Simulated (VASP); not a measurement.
Here is a VASP 6.6.1 calculation.

INCAR

```
  ALGO = Normal
  EDIFF = 1E-8
  ENCUT = 500
  GGA = PE
  GGA_COMPAT = F
  IBRION = 6
  ISIF = 3
  ISMEAR = 0
  IVDW = 12
  LASPH = T
  LCHARG = T
  LREAL = F
  LWAVE = F
  NELM = 120
  NFREE = 2
  NSW = 1
  POTIM = 0.015
  PREC = Accurate
  SIGMA = 0.15
```

File KPOINTS:

```
k-points
0
Gamma
  6 6 6
```

POSCAR

```
Ca
1.0
    0.0000000000      2.7942000000      2.7942000000
    2.7942000000      0.0000000000      2.7942000000
    2.7942000000      2.7942000000      0.0000000000
Ca
1
Direct
    0.0000000000      0.0000000000      0.0000000000
```

Potentials or basis: VASP PAW PBE potentials, release 64 (Ca_sv).

Run with:

```bash
$ cat potpaw_PBE.64/Ca_sv/POTCAR > POTCAR
$ mpirun -np 1 vasp_std > vasp.out
```

Q: What does it give for the elastic constants C11, C12, C44?

A: 10, 16, 8 GPa.

Q: What does it give for the Voigt bulk modulus?

A: 14 GPa.

Q: Estimate the dispersion energy per atom.

A: -0.222 eV.

Elastic tensor in Voigt notation (GPa, in the Cartesian axes of the cell as first typed):
```
10 16 16  0  0  0
16 10 16  0  0  0
16 16 10  0  0  0
 0  0  0  8  0  0
 0  0  0  0  8  0
 0  0  0  0  0  8
```

Note on the elastic constants: the cell is under a tension of 1.4 GPa (a pressure of −1.4 GPa), the mean of the first three numbers on the first "in kB" line of OUTCAR. By the convention of its IBRION = 6 tables, VASP leaves the pressure out of the nine constants of the upper-left block (C11, C12, …, C33). The slopes of stress against strain, which give the moduli and decide stability, include it. So 1.4 GPa was taken from those nine, and the others, such as C44, are unchanged. That makes C11 10 GPa in place of 11, and the Voigt bulk modulus 14 GPa in place of 15.

Caveat: the cell is under stress, which shifts elastic constants; the elastic tensor has a negative eigenvalue, so either the cell is unstable as it stands or the mesh is too thin.

Cost: the PBE+D3(BJ) elastic-constant run behind this took 4.2 min on one MPI rank of Intel Xeon Platinum 8488C (Sapphire Rapids). The host was shared with other jobs, which can slow a run.
